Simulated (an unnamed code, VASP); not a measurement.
## HC18: VASP beside the unnamed code

INCAR

```
ALGO = Normal
EDIFF = 1E-6
EDIFFG = -0.03
ENCUT = 520
GGA = PE
IBRION = 2
ISIF = 2
ISMEAR = 0
ISPIN = 2
IVDW = 12
LASPH = True
LCHARG = False
LORBIT = 11
LREAL = Auto
LWAVE = False
MAGMOM = 0 0 0 0 0 0 0 0 0 0 0 0 0 0 0 0 0 0 1
NELM = 150
NSW = 80
PREC = Accurate
SIGMA = 0.02
```

The input KPOINTS:

```
k-points
0
Gamma
  2 2 1
```

POSCAR

```
HC18
1.0
    7.3980000000      0.0000000000      0.0000000000
   -3.6990000000      6.4068560000      0.0000000000
    0.0000000000      0.0000000000     13.0000000000
C H
18 1
Direct
    0.0000000000      0.0000000000      0.0769231000
    0.2222222000      0.1111111000      0.0769231000
    0.0000000000      0.3333333000      0.0769231000
    0.2222222000      0.4444444000      0.0769231000
    0.0000000000      0.6666667000      0.0769231000
    0.2222222000      0.7777778000      0.0769231000
    0.3333333000      0.0000000000      0.0769231000
    0.5555556000      0.1111111000      0.0769231000
    0.3333333000      0.3333333000      0.0769231000
    0.5555556000      0.4444444000      0.0769231000
    0.3333333000      0.6666667000      0.0769231000
    0.5555556000      0.7777778000      0.0769231000
    0.6666667000      0.0000000000      0.0769231000
    0.8888889000      0.1111111000      0.0769231000
    0.6666667000      0.3333333000      0.0769231000
    0.8888889000      0.4444444000      0.0769231000
    0.6666667000      0.6666667000      0.0769231000
    0.8888889000      0.7777778000      0.0769231000
    0.3579929000      0.0758584000      0.1523077000
```

Input for the unnamed code:

```yaml
crystal:
  lattice:
    - [7.398, 0.0, 0.0]
    - [-3.699, 6.406856, 0.0]
    - [0.0, 0.0, 13.0]
  atoms:
    - { symbol: C, position: [0.0, 0.0, 0.0769231] }
    - { symbol: C, position: [0.2222222, 0.1111111, 0.0769231] }
    - { symbol: C, position: [0.0, 0.3333333, 0.0769231] }
    - { symbol: C, position: [0.2222222, 0.4444444, 0.0769231] }
    - { symbol: C, position: [0.0, 0.6666667, 0.0769231] }
    - { symbol: C, position: [0.2222222, 0.7777778, 0.0769231] }
    - { symbol: C, position: [0.3333333, 0.0, 0.0769231] }
    - { symbol: C, position: [0.5555556, 0.1111111, 0.0769231] }
    - { symbol: C, position: [0.3333333, 0.3333333, 0.0769231] }
    - { symbol: C, position: [0.5555556, 0.4444444, 0.0769231] }
    - { symbol: C, position: [0.3333333, 0.6666667, 0.0769231] }
    - { symbol: C, position: [0.5555556, 0.7777778, 0.0769231] }
    - { symbol: C, position: [0.6666667, 0.0, 0.0769231] }
    - { symbol: C, position: [0.8888889, 0.1111111, 0.0769231] }
    - { symbol: C, position: [0.6666667, 0.3333333, 0.0769231] }
    - { symbol: C, position: [0.8888889, 0.4444444, 0.0769231] }
    - { symbol: C, position: [0.6666667, 0.6666667, 0.0769231] }
    - { symbol: C, position: [0.8888889, 0.7777778, 0.0769231] }
    - { symbol: H, position: [0.3579929, 0.0758584, 0.1523077], spin: 1.0 }
magnetization:
  spin_polarized: true
basis:
  ecutwfc: 420.0
kpoints:
  mp_grid: { grid: [2, 2, 1] }
hamiltonian:
  xc: pbe
  dispersion: d3bj
scf:
  occupations: { method: gaussian, width: 0.02 }
  lower_state_search: "off"
relax:
  f_tol: 0.03
  max_steps: 60
  adjacent_minimum: "off"
output:
  write_density: true
  write_potential: true
  elf: true
  volumetric_format: npy
```

Alike in both runs: task relaxation of the atoms; functional PBE; dispersion D3(BJ); k mesh 2 × 2 × 1; occupations gaussian, width 0.02 eV; collinear spin.

|  | VASP | unnamed code |
| --- | --- | --- |
| version | VASP 6.6.1 | unnamed code |
| potentials or method | VASP PAW PBE potentials, release 64 (C, H) | scalar-relativistic, plane waves, PAW |
| plane-wave cutoff (eV) | 520 | 420 |
| valence electrons in the cell | 73 | 73 |

|  | VASP | unnamed code | unnamed code less VASP |
| --- | --- | --- | --- |
| net moment per atom (μB) | 0.00 | 0.00 | 0.000 |

The unnamed code's warnings: filled band counts differ across k points, seeded moment not kept, xc potential rough in thin density.

The k mesh is coarse, so the values compare programs but aren't converged.

Time and hardware:

|  | VASP | unnamed code |
| --- | --- | --- |
| wall time | not given | 86 s |
| run on | 4 cores (one MPI rank each) | 2 threads |
| processor | Intel Xeon 6975P-C (Granite Rapids) | AMD EPYC 7B13 (Zen 3) |
| launch command | `mpirun -np 4 vasp_std > vasp.out` | `dft run input.yaml --threads 2 --pin off --max-ram 5120MiB --backend cpu --events-out ev --progress --plain --runs-dir out` |

Each time is that of a single run on a host shared with other jobs, which can slow it. The unnamed code's time covers its whole relaxation, of 8 steps. The unnamed code was a development build. These times show the scale of the cost.
